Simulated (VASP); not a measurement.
A run of VASP 6.6.1:

Contents of POSCAR:

```
AlBP2
1.0
    3.4145862175      0.0000000000      0.0000000000
    0.0000000000      3.4145862175      0.0000000000
    0.0000000000      0.0000000000      5.2801832362
B P Al
1 2 1
Direct
    0.0000000000      0.0000000000      0.0000000000
    0.0000000000      0.5000000000      0.2077800712
    0.5000000000      0.0000000000      0.7922199288
    0.5000000000      0.5000000000      0.5000000000
```

The input INCAR.step1:

```
ALGO = Normal
EDIFF = 1E-5
ENCUT = 550
GGA = PE
GGA_COMPAT = False
ISMEAR = 0
LASPH = True
LCHARG = False
LREAL = False
LWAVE = True
NBANDS = 16
NELM = 120
PREC = Accurate
SIGMA = 0.01
```

Contents of INCAR.step2:

```
ALGO = Normal
EDIFF = 1E-6
ENCUT = 550
GGA_COMPAT = False
ISIF = 2
ISMEAR = 0
ISTART = 1
LASPH = True
LCHARG = False
LMIXTAU = True
LREAL = False
LWAVE = False
METAGGA = R2SCAN
NBANDS = 16
NELM = 120
PREC = Accurate
SIGMA = 0.01
```

File KPOINTS:

```
k-points
0
Gamma
  8 8 6
```

Potentials or basis: VASP PAW PBE potentials, release 64 (B, P, Al).

Command:

```bash
$ cat potpaw_PBE.64/B/POTCAR potpaw_PBE.64/P/POTCAR potpaw_PBE.64/Al/POTCAR > POTCAR
$ cp INCAR.step1 INCAR
$ mpirun -np 1 vasp_std > vasp.out
$ cp INCAR.step2 INCAR
$ mpirun -np 1 vasp_std > vasp.out
```

Hardware: 1 thread of Intel Xeon 8481C, on a shared host.

Question: How long does it take, and how much memory?

Answer: Wall time 3 min on 1 thread of Intel Xeon 8481C, with other jobs on the host, peak memory 0.21 GiB. Counts: k points 60.
